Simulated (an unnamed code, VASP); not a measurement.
H5NO in VASP and in the unnamed code

Contents of POSCAR:

```
H5NO
1.0
    4.9021210000      0.0000000000      0.0000000000
    0.0000000000      6.0024470000      0.0000000000
    0.0000000000      0.0000000000      8.7670340000
H N O
20 4 4
Direct
    0.8741450000      0.7095250000      0.4961020000
    0.7424520000      0.6989930000      0.3307820000
    0.4192000000      0.4048010000      0.3712160000
    0.7420930000      0.3127130000      0.5709800000
    0.0846650000      0.4122420000      0.3668910000
    0.6258550000      0.2904750000      0.9961020000
    0.4153350000      0.5877580000      0.8668910000
    0.7579070000      0.6872870000      0.0709800000
    0.0808000000      0.5951990000      0.8712160000
    0.7575480000      0.3010070000      0.8307820000
    0.3741450000      0.7904750000      0.5038980000
    0.2424520000      0.8010070000      0.6692180000
    0.9192000000      0.0951990000      0.6287840000
    0.2420930000      0.1872870000      0.4290200000
    0.5846650000      0.0877580000      0.6331090000
    0.1258550000      0.2095250000      0.0038980000
    0.2575480000      0.1989930000      0.1692180000
    0.5808000000      0.9048010000      0.1287840000
    0.9153350000      0.9122420000      0.1331090000
    0.2579070000      0.8127130000      0.9290200000
    0.7502970000      0.8106950000      0.1517520000
    0.7497030000      0.1893050000      0.6517520000
    0.2502970000      0.6893050000      0.8482480000
    0.2497030000      0.3106950000      0.3482480000
    0.7258070000      0.6353360000      0.4387790000
    0.7741930000      0.3646640000      0.9387790000
    0.2258070000      0.8646640000      0.5612210000
    0.2741930000      0.1353360000      0.0612210000
```

The input INCAR.step1:

```
SYSTEM = H5NO
PREC     = Accurate       ! precision mode
ENCUT    = 520            ! plane-wave cutoff, eV
ISMEAR   = -1             ! smearing method
SIGMA    = 0.02           ! smearing width, eV
LREAL    = Auto         
LASPH    = .TRUE.         ! aspherical terms in the spheres
NELM     = 100            ! most SCF steps
NBANDS   = 52             ! bands
GGA      = PE             ! functional
ALGO     = Normal         ! electronic algorithm
EDIFF    = 1E-4           ! SCF threshold, eV
LWAVE    = .TRUE.         ! write WAVECAR
LCHARG   = .FALSE.        ! write CHGCAR
```

The input INCAR.step2:

```
SYSTEM = H5NO
PREC     = Accurate       ! precision mode
ENCUT    = 520            ! plane-wave cutoff, eV
EDIFF    = 1E-8           ! SCF threshold, eV
ISMEAR   = -1             ! smearing method
SIGMA    = 0.02           ! smearing width, eV
LREAL    = Auto         
LASPH    = .TRUE.         ! aspherical terms in the spheres
NELM     = 100            ! most SCF steps
ALGO     = Normal         ! electronic algorithm
ISIF     = 2              ! what is computed and relaxed
LWAVE    = .FALSE.        ! write WAVECAR
LCHARG   = .FALSE.        ! write CHGCAR
METAGGA  = R2SCAN         ! meta-GGA
LMIXTAU  = .TRUE.       
LEFG     = .TRUE.       
NBANDS   = 52             ! bands
ISTART   = 1
```

Contents of KPOINTS:

```
Automatic mesh
0
G
  4 4 3
  0 0 0
```

Input for the unnamed code:

```yaml
crystal:
  lattice:
    - [4.902121, 0.0, 0.0]
    - [0.0, 6.002447, 0.0]
    - [0.0, 0.0, 8.767034]
  atoms:
    - { symbol: H, position: [0.874145, 0.709525, 0.496102] }
    - { symbol: H, position: [0.742452, 0.698993, 0.330782] }
    - { symbol: H, position: [0.4192, 0.404801, 0.371216] }
    - { symbol: H, position: [0.742093, 0.312713, 0.57098] }
    - { symbol: H, position: [0.084665, 0.412242, 0.366891] }
    - { symbol: H, position: [0.625855, 0.290475, 0.996102] }
    - { symbol: H, position: [0.415335, 0.587758, 0.866891] }
    - { symbol: H, position: [0.757907, 0.687287, 0.07098] }
    - { symbol: H, position: [0.0808, 0.595199, 0.871216] }
    - { symbol: H, position: [0.757548, 0.301007, 0.830782] }
    - { symbol: H, position: [0.374145, 0.790475, 0.503898] }
    - { symbol: H, position: [0.242452, 0.801007, 0.669218] }
    - { symbol: H, position: [0.9192, 0.095199, 0.628784] }
    - { symbol: H, position: [0.242093, 0.187287, 0.42902] }
    - { symbol: H, position: [0.584665, 0.087758, 0.633109] }
    - { symbol: H, position: [0.125855, 0.209525, 0.003898] }
    - { symbol: H, position: [0.257548, 0.198993, 0.169218] }
    - { symbol: H, position: [0.5808, 0.904801, 0.128784] }
    - { symbol: H, position: [0.915335, 0.912242, 0.133109] }
    - { symbol: H, position: [0.257907, 0.812713, 0.92902] }
    - { symbol: "N", position: [0.750297, 0.810695, 0.151752] }
    - { symbol: "N", position: [0.749703, 0.189305, 0.651752] }
    - { symbol: "N", position: [0.250297, 0.689305, 0.848248] }
    - { symbol: "N", position: [0.249703, 0.310695, 0.348248] }
    - { symbol: O, position: [0.725807, 0.635336, 0.438779] }
    - { symbol: O, position: [0.774193, 0.364664, 0.938779] }
    - { symbol: O, position: [0.225807, 0.864664, 0.561221] }
    - { symbol: O, position: [0.274193, 0.135336, 0.061221] }
kpoints:
  mp_grid: { grid: [4, 4, 3] }
scf:
  occupations: { method: fermi_dirac, width: 0.02 }
hamiltonian:
  xc: r2scan
  pseudopotentials: { kind: paw }
output:
  forces: true
  stress: true
  populations: true
  efg:
    quadrupole_moments_barn: { H: 0.00285783, "N": 0.02044, O: -0.02558 }
    contact_densities: true
```

Alike in both runs: task electric field gradients; functional r2SCAN; k mesh 4 × 4 × 3; occupations fermi-dirac, width 0.02 eV; no spin polarisation.

|  | VASP | unnamed code |
| --- | --- | --- |
| version | VASP 6.6.1 | unnamed code |
| potentials or method | VASP PAW PBE potentials, release 64 (H, N, O) | plane-wave PAW, scalar-relativistic |
| plane-wave cutoff (eV) | 520 | 500 |
| valence electrons in the cell | 64 | 64 |

VASP gave:

- gap on the k mesh at the Fermi level (eV): 5.24
- pressure (GPa): -2.5
- traceless stress, the component that is largest in VASP (GPa): -0.37
- rms of the force components (eV/Å): 0.219
- size of Vzz on the site where it differs most (V/Å²): 117.7

Question: Which values does the unnamed code return?

Answer: gap on the k mesh at the Fermi level (eV): 5.24; pressure (GPa): -2.5; traceless stress, the component that is largest in VASP (GPa): -0.43; rms of the force components (eV/Å): 0.277; size of Vzz on the site where it differs most (V/Å²): 121.0.

VASP's potentials were made for PBE, not for r2SCAN. Atom by atom the forces differ by 0.061 eV/Å (rms over components). With one functional, cell and mesh, what is left measures potentials, basis and numerics.

How long it took:

- unnamed code: 48 s of wall time on 1 thread of an Intel Xeon Platinum 8259CL (Skylake/Cascade Lake), started by `dft run input.yaml --threads 1 --pin off --max-ram 2560MiB --backend cpu --events-out ev --progress --plain --runs-dir out`.

Each time is that of a single run on a shared host, so it is rough. A run may also have computed things that aren't shown. The unnamed code was a development build.
